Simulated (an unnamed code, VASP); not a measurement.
# One calculation of SrMo, two programs

```
CELL_PARAMETERS angstrom
2.39551 -5.63389 0.00000
2.39551 5.63389 0.00000
0.00000 0.00000 4.08124
ATOMIC_POSITIONS crystal
Sr 0.64000 0.36000 0.25000
Sr 0.36000 0.64000 0.75000
Mo 0.93000 0.07000 0.25000
Mo 0.07000 0.93000 0.75000
```

Alike in both runs: task relaxation of cell and atoms; functional PBE; k mesh 4 × 4 × 4; occupations gaussian, width 0.1 eV; no spin polarisation.

```csv
,VASP,unnamed code
version,VASP 6.6.1,unnamed code
potentials or method,"VASP PAW PBE potentials, release 64 (Sr_sv, Mo_sv)","scalar-relativistic, plane waves, PAW"
plane-wave cutoff (eV),600,420
valence electrons in the cell,48,48
```

```csv
,VASP,unnamed code,unnamed code less VASP
"gap on the k mesh at the Fermi level, each at its own relaxed structure (eV)",none,none,-
relaxed volume (Å³/atom),30.38,30.16,-0.216
relaxed length of the cell vector where the two differ most in proportion (Å),3.564,3.546,-0.0173
```

A gap of «none» marks a metal or a gap that the smearing closes.

The k mesh is coarse, so the values compare programs but aren't converged.

Time and hardware:

- unnamed code: 59 s of wall time on 1 thread of an Arm Neoverse V2, started by `dft run input.yaml --threads 1 --pin off --max-ram 2560MiB --backend cpu --events-out ev --progress --plain --runs-dir out`.

Each time is that of a single run on a shared host, so it is rough. The unnamed code's time covers its whole relaxation, of 14 steps. The unnamed code was a development build. These times show the scale of the cost.
